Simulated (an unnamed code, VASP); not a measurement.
## One calculation of Mg3CdSe4, two programs

The input INCAR:

```
PREC     = Accurate       # precision mode
ENCUT    = 520            # plane-wave cutoff, eV
EDIFF    = 1E-7           # SCF threshold, eV
ISMEAR   = 0              # smearing method
SIGMA    = 0.1            # smearing width, eV
LREAL    = F              # projectors in reciprocal space
LASPH    = T              # aspherical terms in the spheres
NELM     = 100            # most SCF steps
ALGO     = Normal         # electronic algorithm
ISIF     = 2              # what is computed and relaxed
LWAVE    = F              # write WAVECAR
LCHARG   = F              # write CHGCAR
GGA      = PE             # functional
NBANDS   = 31             # bands
```

KPOINTS

```
Automatic mesh
0
Gamma
  4 4 2
```

POSCAR

```
Mg3CdSe4
1.0
    4.0509000600      0.0000000000      0.0000000000
    0.0000000000      4.0509000600      0.0000000000
    0.0000000000      0.0000000000     11.4576756100
Mg Cd Se
3 1 4
Direct
    0.0000000000      0.0000000000      0.7500000000
    0.5000000000      0.5000000000      0.0000000000
    0.0000000000      0.0000000000      0.2500000000
    0.5000000000      0.5000000000      0.5000000000
    0.5000000000      0.0000000000      0.1250000000
    0.0000000000      0.5000000000      0.3750000000
    0.5000000000      0.0000000000      0.6250000000
    0.0000000000      0.5000000000      0.8750000000
```

Input for the unnamed code:

```yaml
crystal:
  lattice:
    - [4.05090006, 0.0, 0.0]
    - [0.0, 4.05090006, 0.0]
    - [0.0, 0.0, 11.45767561]
  atoms:
    - { symbol: Mg, position: [0.0, 0.0, 0.75] }
    - { symbol: Mg, position: [0.5, 0.5, 0.0] }
    - { symbol: Mg, position: [0.0, 0.0, 0.25] }
    - { symbol: Cd, position: [0.5, 0.5, 0.5] }
    - { symbol: Se, position: [0.5, 0.0, 0.125] }
    - { symbol: Se, position: [0.0, 0.5, 0.375] }
    - { symbol: Se, position: [0.5, 0.0, 0.625] }
    - { symbol: Se, position: [0.0, 0.5, 0.875] }
basis:
  ecutwfc: 420
kpoints:
  mp_grid: { grid: [4, 4, 2] }
hamiltonian:
  xc: pbe
scf:
  occupations: { method: gaussian, width: 0.1 }
  lower_state_search: "off"
output:
  forces: true
  stress: true
  eigenvalues: true
```

Alike in both runs: task single point; functional PBE; k mesh 4 × 4 × 2; occupations gaussian, width 0.1 eV; no spin polarisation.

```csv
,VASP,unnamed code
version,VASP 6.6.1,unnamed code
potentials or method,"VASP PAW PBE potentials, release 64 (Mg, Cd, Se)","scalar-relativistic, plane waves, PAW"
plane-wave cutoff (eV),520,420
valence electrons in the cell,42,114
```

```csv
,VASP,unnamed code,unnamed code less VASP
gap on the k mesh at the Fermi level (eV),2.43,2.43,-0.003
least direct gap on the mesh (eV),2.43,2.43,-0.003
pressure (GPa),10.8,10.7,-0.17
"traceless stress, the component that is largest in VASP (GPa)",-0.23,-0.22,+0.003
rms of the force components (eV/Å),0.322,0.302,-0.0203
```

Atom by atom the forces differ by 0.020 eV/Å (rms over components). VASP's potentials hold 42 valence electrons a cell and the unnamed code's 114, so a difference there can come from the potentials and not from the codes.

Time and hardware:

- unnamed code: 5.3 s of wall time on 1 thread of an Intel Xeon 6975P-C (Granite Rapids), started by `dft run input.yaml --threads 1 --pin off --max-ram 2560MiB --backend cpu --events-out ev --progress --plain --runs-dir out`.

Each time is that of a single run on a host shared with other jobs, which can slow it. A run may also have computed things that aren't shown. The unnamed code was a development build.
